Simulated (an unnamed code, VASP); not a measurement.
**CdS in VASP and in the unnamed code**

INCAR

```
PREC = Accurate
ENCUT = 500
EDIFF = 1E-6
ISMEAR = 0
SIGMA = 0.05
LREAL = F
LASPH = T
NELM = 120
ALGO = Normal
ISIF = 2
LWAVE = F
LCHARG = T
GGA = PS
LELF = T
LVHAR = T
NBANDS = 16
GGA_COMPAT = F
```

File KPOINTS:

```
Automatic mesh
0
Gamma
  6 6 6
```

POSCAR

```
CdS
1.0
    0.0000000000      2.9598933778      2.9598933778
    2.9598933778      0.0000000000      2.9598933778
    2.9598933778      2.9598933778      0.0000000000
Cd S
1 1
Direct
    0.0000000000      0.0000000000      0.0000000000
    0.2500000000      0.2500000000      0.2500000000
```

Input for the unnamed code:

```yaml
crystal:
  lattice:
    - [0.0, 2.9598933778, 2.9598933778]
    - [2.9598933778, 0.0, 2.9598933778]
    - [2.9598933778, 2.9598933778, 0.0]
  atoms:
    - { symbol: Cd, position: [0.0, 0.0, 0.0] }
    - { symbol: S, position: [0.25, 0.25, 0.25] }
basis:
  ecutwfc: 420
kpoints:
  mp_grid: { grid: [6, 6, 6] }
hamiltonian:
  xc: pbesol
scf:
  occupations: { method: gaussian, width: 0.05 }
output:
  forces: true
  stress: true
  eigenvalues: true
```

Alike in both runs: task single point; functional PBEsol; k mesh 6 × 6 × 6; occupations gaussian, width 0.05 eV; no spin polarisation.

|  | VASP | unnamed code |
| --- | --- | --- |
| version | VASP 6.6.1 | unnamed code |
| potentials or method | VASP PAW PBE potentials, release 64 (Cd, S) | scalar-relativistic, plane waves, PAW |
| plane-wave cutoff (eV) | 500 | 420 |
| valence electrons in the cell | 18 | 26 |

The unnamed code gave:

- gap on the k mesh at the Fermi level (eV): 0.91
- least direct gap on the mesh (eV): 0.91
- pressure (GPa): -2.7

Question: Estimate VASP's values.

Answer: gap on the k mesh at the Fermi level (eV): 0.91; least direct gap on the mesh (eV): 0.91; pressure (GPa): -2.4.

VASP's potentials were made for PBE, not for PBEsol. VASP's potentials hold 18 valence electrons a cell and the unnamed code's 26, so a difference there can come from the potentials and not from the codes.

How long it took:

|  | VASP | unnamed code |
| --- | --- | --- |
| wall time | not given | 2.6 s |
| run on | 1 core | 1 thread |
| processor | Intel Xeon 8259CL | not recorded |
| launch command | `mpirun -np 1 vasp_std > vasp.out` | `dft run input.yaml --threads 1 --pin off --max-ram 1228MiB --backend cpu --events-out ev --progress --plain --runs-dir out` |

Each run was timed once on a shared host, so it is rough. A time includes anything else that the run computed. The unnamed code was a development build. These times show the scale of the cost.
